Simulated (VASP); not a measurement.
# SnO (Romarchite) (P4/nmm) in VASP: electric field gradients with PBE+D3(BJ)

Aim: the electric field gradients of SnO (Romarchite) with PBE+D3(BJ).

Program: VASP 6.6.1. These are calculated values, not measurements. Logs are shortened: lines on timing, memory, paths and dates and some standing lists are left out, and cuts for length are marked.

## (1) The cell of the first run

Symmetry: P4/nmm, No. 129, tetragonal system. Conventional cell: a = 3.837 Å, b = 3.837 Å, c = 4.760 Å, α = 90.00°, β = 90.00°, γ = 90.00°. Sn (site symmetry 4mm) has 4 O at 2.24 Å within 3.0 Å. O (site symmetry -4m2) has 4 Sn at 2.24 Å and 4 O at 2.71 Å within 3.0 Å.

## (2) Electric field gradients, PBE+D3(BJ)

INCAR

```
PREC = Accurate ; ENCUT = 520
EDIFF = 1E-8 ; ISMEAR = 0
SIGMA = 0.05 ; LREAL = F
LASPH = T ; NELM = 60
ALGO = Normal ; ISIF = 2
LWAVE = F ; LCHARG = F
GGA = PE ; IVDW = 12
LEFG = T ; NBANDS = 28
```

KPOINTS

```
Automatic mesh
0
Gamma
  10 10 8
```

POSCAR

```
SnO
1.0
    3.8366801318      0.0000000000      0.0000000000
    0.0000000000      3.8366801318      0.0000000000
    0.0000000000      0.0000000000      4.7603642279
Sn O
2 2
Direct
    0.5000000000      0.0000000000      0.2434009502
    0.0000000000      0.5000000000      0.7565990498
    0.0000000000      0.0000000000      0.0000000000
    0.5000000000      0.5000000000      0.0000000000
```

Potentials or basis: VASP PAW PBE potentials, release 64 (Sn_d, O).

Command:

```bash
$ cat potpaw_PBE.64/Sn_d/POTCAR potpaw_PBE.64/O/POTCAR > POTCAR
$ mpirun -np 1 vasp_std > vasp.out
```

OUTCAR:

```text
PREC = Accurate
   ENCUT = 520
   EDIFF = 1E-8
   ISMEAR = 0
   LREAL = F
   LASPH = T
   NELM = 60
   ISIF = 2
   GGA = PE
   IVDW = 12
 IVDW          = 12

 ion  position               nearest neighbor table
   1  0.500  0.000  0.243-   3 2.24   4 2.24   4 2.24   3 2.24   2 3.57   2 3.57   2 3.57   2 3.57
                             2 3.65   2 3.65   2 3.65   2 3.65
   2  0.000  0.500  0.757-   3 2.24   4 2.24   3 2.24   4 2.24   1 3.57   1 3.57   1 3.57   1 3.57
                             1 3.65   1 3.65   1 3.65   1 3.65
   3  0.000  0.000  0.000-   1 2.24   2 2.24   2 2.24   1 2.24
   4  0.500  0.500  0.000-   1 2.24   2 2.24   1 2.24   2 2.24

  LATTYP: Found a simple tetragonal cell.
 ALAT       =     3.8366801318
 C/A-ratio  =     1.2407508743

  Lattice vectors:

 A1 = (   3.8366801318,   0.0000000000,   0.0000000000)
 A2 = (   0.0000000000,   3.8366801318,   0.0000000000)
 A3 = (   0.0000000000,   0.0000000000,   4.7603642279)

Analysis of symmetry for initial positions (statically):
=====================================================================
 Subroutine PRICEL returns:
 Original cell was already a primitive cell.

 Routine SETGRP: Setting up the symmetry group for a
 simple tetragonal supercell.

 Subroutine GETGRP returns: Found 16 space group operations
 (whereof  8 operations were pure point group operations)
 out of a pool of 16 trial point group operations.

The static configuration has the point symmetry D_2d.
 The point group associated with its full space group is D_4h.

Analysis of symmetry for dynamics (positions and initial velocities):
=====================================================================
 Subroutine PRICEL returns:
 Original cell was already a primitive cell.

 Routine SETGRP: Setting up the symmetry group for a
 simple tetragonal supercell.

 Subroutine GETGRP returns: Found 16 space group operations
 (whereof  8 operations were pure point group operations)
 out of a pool of 16 trial point group operations.

The dynamic configuration has the point symmetry D_2d.
 The point group associated with its full space group is D_4h.

 Subroutine INISYM returns: Found 16 space group operations
 (whereof  8 operations are pure point group operations),
 and found     1 'primitive' translations

----------------------------------------------------------------------------------------

                                     Primitive cell

  volume of cell :      70.0731

  direct lattice vectors                    reciprocal lattice vectors
     3.836680132  0.000000000  0.000000000     0.260642004  0.000000000  0.000000000
     0.000000000  3.836680132  0.000000000     0.000000000  0.260642004  0.000000000
     0.000000000  0.000000000  4.760364228     0.000000000  0.000000000  0.210067960

  length of vectors
     3.836680132  3.836680132  4.760364228     0.260642004  0.260642004  0.210067960

  position of ions in fractional coordinates (direct lattice)
     0.500000000  0.000000000  0.243400950
     0.000000000  0.500000000  0.756599050
     0.000000000  0.000000000  0.000000000
     0.500000000  0.500000000  0.000000000

  ion indices of the primitive-cell ions
   primitive index   ion index
                 1           1
                 2           2
                 3           3
                 4           4

----------------------------------------------------------------------------------------

 KPOINTS: Automatic mesh

Automatic generation of k-mesh.
 Grid dimensions read from file:
 generate k-points for:   10   10    8

 Generating k-lattice:

  Cartesian coordinates                     Fractional coordinates (reciprocal lattice)
     0.026064200  0.000000000  0.000000000     0.100000000  0.000000000  0.000000000
     0.000000000  0.026064200  0.000000000     0.000000000  0.100000000  0.000000000
     0.000000000  0.000000000  0.026258495     0.000000000  0.000000000  0.125000000

  Length of vectors
     0.026064200  0.026064200  0.026258495

  Shift w.r.t. Gamma in fractional coordinates (k-lattice)
     0.000000000  0.000000000  0.000000000

 Subroutine IBZKPT returns following result:
 ===========================================

 Found    105 irreducible k-points:

 Following reciprocal coordinates:
            Coordinates               Weight
  0.000000  0.000000  0.000000      1.000000
  0.100000  0.000000  0.000000      4.000000
  0.200000  0.000000  0.000000      4.000000
  0.300000  0.000000  0.000000      4.000000
  0.400000  0.000000  0.000000      4.000000
  0.500000  0.000000  0.000000      2.000000
[... 16 lines left out ...]
  0.100000  0.000000  0.125000      8.000000
  0.200000  0.000000  0.125000      8.000000
 [... further k-points ...]
   k-points           NKPTS =    105   k-points in BZ     NKDIM =    105   number of bands    NBANDS=     28
   number of dos      NEDOS =    301   number of ions     NIONS =      4
   total plane-waves  NPLWV =  32400
   dimension x,y,z NGX =    30 NGY =   30 NGZ =   36
   dimension x,y,z NGXF=    60 NGYF=   60 NGZF=   72
   ions per type =               2   2
   NGX,Y,Z   is equivalent  to a cutoff of  13.00, 13.00, 12.57 a.u.
   NGXF,Y,Z  is equivalent  to a cutoff of  26.00, 26.00, 25.14 a.u.
 SYSTEM =  unknown system
   PREC   = accura    normal or accurate (medium, high low for compatibility)
   ISTART =      0    job   : 0-new  1-cont  2-samecut
   ICHARG =      2    charge: 1-file 2-atom 10-const
   ISPIN  =      1    spin polarized calculation?
   LNONCOLLINEAR =      F non collinear calculations
   LSORBIT =      F    spin-orbit coupling
   LASPH  =      T    aspherical Exc in radial PAW
   ENCUT  =  520.0 eV  38.22 Ry    6.18 a.u.   7.13  7.13  8.85*2*pi/ulx,y,z
   NELM   =     60;   NELMIN=  2; NELMDL= -5     # of ELM steps
   EDIFF  = 0.1E-07   stopping-criterion for ELM
   LREAL  =      F    real-space projection
   EDIFFG = 0.1E-06   stopping-criterion for IOM
   NSW    =      0    number of steps for IOM
   IBRION =     -1    ionic relax: 0-MD 1-quasi-New 2-CG
   NFREE  =      0    steps in history (QN), initial steepest desc. (CG)
   ISIF   =      2    stress and relaxation
   ISYM   =      2    0-nonsym 1-usesym 2-fastsym
   POTIM  = 0.5000    time-step for ionic-motion
   TEBEG  =    0.0;   TEEND  =   0.0 temperature during run
   PSTRESS=    0.0 pullay stress
   NELECT =      40.0000    total number of electrons
   NUPDOWN=      -1.0000    fix difference up-down
   EMIN   =  10.00;   EMAX   =-10.00  energy-range for DOS
   EFERMI =   0.00;   METHOD = LEGACY
   ISMEAR =     0;   SIGMA  =   0.05  broadening in eV -4-tet -1-fermi 0-gaus
   EFERMI_NEDOS =   21; number of points for ismear=-14 and -15
   IALGO  =     38    algorithm
   IMIX   =      4    mixing-type and parameters
     AMIX     =   0.40;   BMIX     =  1.00
     AMIX_MAG =   1.60;   BMIX_MAG =  1.00
  volume/ion in A,a.u.               =      17.52       118.22
  Fermi-wavevector in a.u.,A,eV,Ry     =   1.358035  2.566314 25.092677  1.844260
  Thomas-Fermi vector in A             =   2.484903
   LORBIT       =      0    0 simple, 1 ext, 2 COOP (PROOUT), +10 PAW based schemes
   GGA     = PE    functional components
   LHFCALC =     F    Hartree Fock is set to
   AEXX    =    0.0000 exact exchange contribution
   IVDW    =    12    specifies the selected vdW correction
   LEPSILON=     F    determine dielectric tensor
   LRPA    =     F    only Hartree local field effects (RPA)
 non-spin polarized calculation
 Gauss-broadening in eV      SIGMA  =   0.05
  energy-cutoff  :      520.00
  volume of cell :       70.07
 maximum number of plane-waves:      1912
 NGX is ok and might be reduce to    30
   NGX = 15   NGY = 15   NGZ = 17

 number of electron      40.0000014 magnetization

 Free energy of the ion-electron system (eV)
  ---------------------------------------------------
  ext. energy  EPLUGINS =         0.00000000
  ---------------------------------------------------
  free energy    TOTEN  =       -22.68933900 eV

  energy without entropy =      -22.68908519  energy(sigma->0) =      -22.68921210

 E-fermi :   7.1210     XC(G=0): -10.2768

 val. band max:        7.0955565746   @ k =   0.5000   0.5000   0.0000
 cond. band min:       7.3450933653   @ k =   0.5000   0.5000   0.1250
 fundamental gap:      0.2495367906
 Fermi energy:         7.1209507261

 k-point     1 :       0.0000    0.0000    0.0000
  band No.  band energies     occupation
      1     -14.8335      2.00000
      2     -14.4410      2.00000
      3     -14.4410      2.00000
      4     -14.4318      2.00000
      5     -14.4016      2.00000
      6     -14.3931      2.00000
[... 20 lines left out ...]
     27      13.7702      0.00000
     28      14.1792      0.00000

 k-point     2 :       0.1000    0.0000    0.0000
  band No.  band energies     occupation
      1     -14.8277      2.00000
      2     -14.4392      2.00000
      3     -14.4383      2.00000
      4     -14.4304      2.00000
      5     -14.4019      2.00000
      6     -14.3896      2.00000
[... 20 lines left out ...]
     27      13.9121      0.00000
     28      14.9530      0.00000

 k-point     3 :       0.2000    0.0000    0.0000
  band No.  band energies     occupation
      1     -14.8114      2.00000
      2     -14.4632      2.00000
      3     -14.4337      2.00000
      4     -14.4307      2.00000
      5     -14.4027      2.00000
      6     -14.4025      2.00000
[... 20 lines left out ...]
     27      14.0886      0.00000
     28      16.5114      0.00000

 k-point     4 :       0.3000    0.0000    0.0000
  band No.  band energies     occupation
      1     -14.7857      2.00000
      2     -14.5498      2.00000
      3     -14.4246      2.00000
      4     -14.4197      2.00000
      5     -14.4031      2.00000
      6     -14.3993      2.00000
[... 578 lines left out ...]
     27      13.7708      0.00000
     28      14.3056      0.00000

 k-point    23 :       0.1000    0.0000    0.1250
  band No.  band energies     occupation
      1     -14.8251      2.00000
      2     -14.4391      2.00000
      3     -14.4358      2.00000
      4     -14.4304      2.00000
      5     -14.3991      2.00000
      6     -14.3879      2.00000
[... 20 lines left out ...]
     27      13.9733      0.00000
     28      15.0284      0.00000

 k-point    24 :       0.2000    0.0000    0.1250
  band No.  band energies     occupation
      1     -14.8097      2.00000
      2     -14.4716      2.00000
      3     -14.4319      2.00000
      4     -14.4264      2.00000
      5     -14.4043      2.00000
      6     -14.3979      2.00000
[... 20 lines left out ...]
     27      14.2602      0.00000
     28      16.5022      0.00000

 [... further k-points ...]

------------------------ aborting loop because EDIFF is reached ----------------------------------------

 Edisp (eV)   -0.93929

 E8    (eV) :    -0.4076

  FORCE on cell =-STRESS in cart. coord.  units (eV):
  Direction    XX          YY          ZZ          XY          YZ          ZX
  --------------------------------------------------------------------------------------
  -------------------------------------------------------------------------------------
  Total       0.09177     0.09177     0.09629     0.00000    -0.00000     0.00000
  in kB       2.09819     2.09819     2.20160     0.00000    -0.00000     0.00000
  external pressure =        2.13 kB  Pullay stress =        0.00 kB

 VOLUME and BASIS-vectors are now :
 -----------------------------------------------------------------------------
  energy-cutoff  :      520.00
  volume of cell :       70.07
      direct lattice vectors                 reciprocal lattice vectors
     3.836680132  0.000000000  0.000000000     0.260642004  0.000000000  0.000000000
     0.000000000  3.836680132  0.000000000     0.000000000  0.260642004  0.000000000
     0.000000000  0.000000000  4.760364228     0.000000000  0.000000000  0.210067960

 POSITION                                       TOTAL-FORCE (eV/Angst)
 -----------------------------------------------------------------------------------
      1.91834      0.00000      1.15868         0.000000      0.000000      0.079797
      0.00000      1.91834      3.60169         0.000000      0.000000     -0.079797
      0.00000      0.00000      0.00000         0.000000     -0.000000      0.000000
      1.91834      1.91834      0.00000         0.000000     -0.000000      0.000000
 -----------------------------------------------------------------------------------
    total drift:                                0.000000      0.000000     -0.000000

  FREE ENERGIE OF THE ION-ELECTRON SYSTEM (eV)
  ---------------------------------------------------
  free  energy   TOTEN  =       -23.6286318916 eV

  energy  without entropy=      -23.6283780889  energy(sigma->0) =      -23.62850499

 Electric field gradients (V/A^2)
---------------------------------------------------------------------
 ion       V_xx      V_yy      V_zz      V_xy      V_xz      V_yz
---------------------------------------------------------------------
   1      79.906    79.906  -159.812     0.000    -0.000    -0.000
   2      79.906    79.906  -159.812    -0.000     0.000     0.000
   3      -0.353    -0.353     0.705    -0.000     0.000     0.000
   4      -0.353    -0.353     0.705     0.000     0.000    -0.000
---------------------------------------------------------------------

 Electric field gradients after diagonalization (V/A^2)
 (convention: |V_zz| > |V_xx| > |V_yy|)
----------------------------------------------------------------------
 ion       V_xx      V_yy      V_zz     asymmetry (V_yy - V_xx)/ V_zz
----------------------------------------------------------------------
   1      79.906    79.906  -159.812       0.000
   2      79.906    79.906  -159.812       0.000
   3      -0.353    -0.353     0.705       0.000
   4      -0.353    -0.353     0.705       0.000
----------------------------------------------------------------------

           NMR quadrupolar parameters

 Cq : quadrupolar parameter    Cq=e*Q*V_zz/h
 eta: asymmetry parameters     (V_yy - V_xx)/ V_zz
 Q  : nuclear electric quadrupole moment in mb (millibarn)
----------------------------------------------------------------------
 ion       Cq(MHz)       eta       Q (mb)
----------------------------------------------------------------------
   1      -0.386       0.000       1.000
   2      -0.386       0.000       1.000
   3       0.002       0.000       1.000
   4       0.002       0.000       1.000
----------------------------------------------------------------------
```

Run time: 4 min. Hardware: 1 thread of Intel Xeon 6975P-C, shared host; peak memory 0.3 GiB.

Results:

| Quantity | Value |
| --- | --- |
| Free energy | -23.6286 eV |
| Pressure | 0.2 GPa |
| Largest force | 0.080 eV/Å |
| Dispersion energy per atom | -0.235 eV |

Forces on the atoms (eV/Å):
```
Sn   0.000  0.000  0.080
Sn   0.000  0.000 -0.080
O    0.000  0.000  0.000
O    0.000  0.000  0.000
```

Electric field gradients, principal values (V/Å²):
```csv
atom,least,middle,greatest (by size)
1 Sn,79.906,79.906,-159.812
2 Sn,79.906,79.906,-159.812
3 O,-0.353,-0.353,0.705
4 O,-0.353,-0.353,0.705
```

Caveat: without QUAD_EFG the Cq values of the log hold for a quadrupole moment of 1 mb, not for the nuclei; spin-orbit coupling is left out, which moves the levels of the heavy elements; pairwise dispersion overbinds metals, which lowers pressure and volume.
